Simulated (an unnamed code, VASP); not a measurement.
Two plane-wave programs on Sc

Contents of INCAR:

```
SYSTEM = Sc
ALGO = Normal
EDIFF = 1E-6
ENCUT = 520
GGA = CA
ISIF = 2
ISMEAR = -1
LASPH = .TRUE.
LCHARG = .TRUE.
LELF = .TRUE.
LREAL = .FALSE.
LVHAR = .TRUE.
LWAVE = .FALSE.
NBANDS = 24
NELM = 80
PREC = Accurate
SIGMA = 0.1
```

The input KPOINTS:

```
k-points
0
G
  8 8 11
  0 0 0
```

The input POSCAR:

```
Sc
1.0
    5.1622638602      0.0000000000      0.0000000000
   -2.5811319301      4.4706516440      0.0000000000
    0.0000000000      0.0000000000      3.2552872149
Sc
3
Direct
    0.0000000000      1.0000000000      0.0000000000
    0.3333333333      0.6666666667      0.5000000000
    0.6666666667      0.3333333333      0.5000000000
```

Input for the unnamed code:

```yaml
crystal:
  lattice:
    - [5.1622638602, 0.0, 0.0]
    - [-2.5811319301, 4.470651644, 0.0]
    - [0.0, 0.0, 3.2552872149]
  atoms:
    - { symbol: Sc, position: [0.0, 1.0, 0.0] }
    - { symbol: Sc, position: [0.3333333333, 0.6666666667, 0.5] }
    - { symbol: Sc, position: [0.6666666667, 0.3333333333, 0.5] }
hamiltonian:
  xc: lda
  pseudopotentials:
    kind: paw
    paw:
      Sc: "pseudopotentials/Sc.paw"
basis:
  ecutwfc: 420
  fft_grid_basis: typed
kpoints:
  mp_grid: { grid: [8, 8, 11], shift: [0, 0, 0] }
magnetization:
  spin_polarized: false
scf:
  occupations: { method: fermi_dirac, width: 0.1 }
  lower_state_search: "off"
output:
  stress: true
```

Alike in both runs: task single point; functional LDA; k mesh 8 × 8 × 11; occupations fermi-dirac, width 0.1 eV; no spin polarisation.

|  | VASP | unnamed code |
| --- | --- | --- |
| version | VASP 6.6.1 | unnamed code |
| potentials or method | VASP PAW LDA potentials, release 64 (Sc_sv), cutoff 520 eV | plane waves (420 eV) with PAW, scalar-relativistic |
| valence electrons in the cell | 33 | 33 |

|  | VASP | unnamed code | unnamed code less VASP |
| --- | --- | --- | --- |
| pressure (GPa) | -5.5 | -5.6 | -0.05 |
| traceless stress, the component that is largest in VASP (GPa) | -0.07 | -0.07 | +0.004 |

LDA's correlation is that of Perdew and Zunger in VASP and of Perdew and Wang (1992) in the unnamed code.
